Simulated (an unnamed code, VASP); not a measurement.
Pd in VASP and in the unnamed code

```
Pd
1.0
     0.00000    1.92028    1.92028
     1.92028    0.00000    1.92028
     1.92028    1.92028    0.00000
Pd
1
Cartesian
  0.0000 0.0000 0.0000
```

Alike in both runs: task single point; functional LDA; k mesh 14 × 14 × 14; collinear spin.

```csv
,VASP,unnamed code
version,VASP 6.6.1,unnamed code
potentials or method,"VASP PAW LDA potentials, release 64 (Pd), cutoff 520 eV","plane waves (420 eV) with PAW, scalar-relativistic"
occupations,"methfessel-paxton of order 1, width 0.1 eV","cold, width 0.1 eV"
valence electrons in the cell,10,18
```

|  | VASP | unnamed code | unnamed code less VASP |
| --- | --- | --- | --- |
| pressure (GPa) | 0.3 | 0.1 | -0.17 |
| net moment per atom (μB) | 0.28 | 0.34 | +0.060 |
| size of the moment on the site where the two differ most (μB) | 0.28 | 0.34 | +0.061 |

LDA's correlation is that of Perdew and Zunger in VASP and of Perdew and Wang (1992) in the unnamed code. Site moments also hang on the region over which each program counts them. VASP's potentials hold 10 valence electrons a cell and the unnamed code's 18, so a difference there can come from the potentials and not from the codes. The unnamed code's warnings: stability check not made.

Time and hardware:

|  | VASP | unnamed code |
| --- | --- | --- |
| wall time | not given | 3.7 s |
| run on | 1 core | 2 threads |
| processor | Intel Xeon Platinum 8488C (Sapphire Rapids) | Arm Neoverse V1 |
| launch command | `mpirun -np 1 vasp_std > vasp.out` | `dft run input.yaml --threads 2 --pin off --max-ram 5120MiB --backend cpu --events-out ev --progress --plain --runs-dir out` |

Each time is that of a single run on a shared host, so it is rough. A run may also have computed things that aren't shown. The unnamed code was a development build.
